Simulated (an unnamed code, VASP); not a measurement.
## Mo6CO in VASP and in the unnamed code

INCAR

```
SYSTEM = Mo6CO
ALGO = Normal
DIPOL = 0.5 0.5 0.326
EDIFF = 1E-6
ENCUT = 520
GGA = PE
IDIPOL = 3
ISIF = 2
ISMEAR = 0
LASPH = .TRUE.
LCHARG = .FALSE.
LDIPOL = .TRUE.
LREAL = .FALSE.
LWAVE = .FALSE.
NBANDS = 57
NELM = 60
PREC = Accurate
SIGMA = 0.1
```

KPOINTS

```
k-points
0
G
  6 6 1
  0 0 0
```

Contents of POSCAR:

```
Mo6CO
1.0
    4.4695765303      0.0000000000      0.0000000000
   -2.2347882651      3.8707668194      0.0000000000
    0.0000000000      0.0000000000     22.2595667262
Mo C O
6 1 1
Direct
    0.6666666667      0.3333333333      0.1796980170
    0.3333333333      0.6666666667      0.2206848206
    0.0000000000      0.0000000000      0.2616716241
    0.6666666667      0.3333333333      0.2990464568
    0.3333333333      0.6666666667      0.3355219825
    0.0000000000      0.0000000000      0.3710569405
    0.1666666667      0.3333333333      0.4438346374
    0.2054483999      0.4108967998      0.4941713745
```

Input for the unnamed code:

```yaml
crystal:
  lattice:
    - [4.4695765303, 0.0, 0.0]
    - [-2.2347882651, 3.8707668194, 0.0]
    - [0.0, 0.0, 22.2595667262]
  atoms:
    - { symbol: Mo, position: [0.6666666667, 0.3333333333, 0.179698017] }
    - { symbol: Mo, position: [0.3333333333, 0.6666666667, 0.2206848206] }
    - { symbol: Mo, position: [0.0, 0.0, 0.2616716241] }
    - { symbol: Mo, position: [0.6666666667, 0.3333333333, 0.2990464568] }
    - { symbol: Mo, position: [0.3333333333, 0.6666666667, 0.3355219825] }
    - { symbol: Mo, position: [0.0, 0.0, 0.3710569405] }
    - { symbol: C, position: [0.1666666667, 0.3333333333, 0.4438346374] }
    - { symbol: O, position: [0.2054483999, 0.4108967998, 0.4941713745] }
basis:
  ecutwfc: 420
kpoints:
  mp_grid: { grid: [6, 6, 1] }
hamiltonian:
  xc: pbe
  pseudopotentials: { kind: paw, paw: { folder: soft_1 } }
scf:
  occupations: { method: gaussian, width: 0.1 }
output:
  forces: true
  eigenvalues: true
efield:
  axis: 3
  dipole_correction: true
  ramp_width: 0.04
```

Alike in both runs: task single point; functional PBE; k mesh 6 × 6 × 1; occupations gaussian, width 0.1 eV; no spin polarisation.

```csv
,VASP,unnamed code
version,VASP 6.6.1,unnamed code
potentials or method,"VASP PAW PBE potentials, release 64 (Mo_sv, C, O)","scalar-relativistic, plane waves, PAW"
plane-wave cutoff (eV),520,420
valence electrons in the cell,94,94
```

```tsv
	VASP	unnamed code	unnamed code less VASP
gap on the k mesh at the Fermi level (eV)	none	none	-
rms of the force components (eV/Å)	0.742	0.664	-0.0782
```

Atom by atom the forces differ by 0.228 eV/Å (rms over components). A gap of «none» marks a metal or a gap that the smearing closes.

Noted on VASP's run: the standard files for N, O and F lose accuracy on very short bonds.

Cost of the runs:

- unnamed code: 29 s of wall time on 2 threads of an Arm Neoverse N1, started by `dft run input.yaml --threads 2 --pin off --max-ram 6144MiB --backend cpu --events-out ev --progress --plain --runs-dir out`.

Each time is that of a single run on a host shared with other jobs, which can slow it. A run may also have computed things that aren't shown. The unnamed code was a development build.
